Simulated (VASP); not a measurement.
A run of VASP 6.6.1 is set up as follows.

The input INCAR:

```
PREC = Accurate ; ENCUT = 520
EDIFF = 1E-6 ; ISMEAR = 0
SIGMA = 0.1 ; LREAL = False
LASPH = True ; NELM = 60
ALGO = Fast ; ISIF = 2
LWAVE = False ; LCHARG = False
GGA = PE ; NBANDS = 54
```

KPOINTS

```
regular mesh
0
Gamma
  6 6 12
```

POSCAR

```
Bi
1.0
    8.3137401000      0.0000000000      0.0000000000
    0.0000000000      8.3137401000      0.0000000000
    0.0000000000      0.0000000000      3.3004040000
Bi
6
Direct
    0.1310190000      0.3689810000      0.0000000000
    0.3689810000      0.8689810000      0.0000000000
    0.8689810000      0.6310190000      0.0000000000
    0.6310190000      0.1310190000      0.0000000000
    0.0000000000      0.0000000000      0.0000000000
    0.5000000000      0.5000000000      0.0000000000
```

Potentials or basis: VASP PAW PBE potentials, release 64 (Bi_d).

The run is started by

```sh
$ cat potpaw_PBE.64/Bi_d/POTCAR > POTCAR
$ mpirun -np 1 vasp_std > vasp.out
```

(1) Estimate the largest force.

(2) What does it give for the pressure?

(3) Predict the band gap on the k mesh.

Answers

(1) 0.009 eV/Å.

(2) -0.1 GPa.

(3) zero (bands 45 and 46 overlap by 3.74 eV).

Caveat: spin-orbit coupling is left out, which moves the levels of the heavy elements.

The PBE single point behind this (6 atoms in its input) took 18 min (wall time) on one MPI rank of Intel Xeon 6975P-C (Granite Rapids). The host was shared with other jobs.
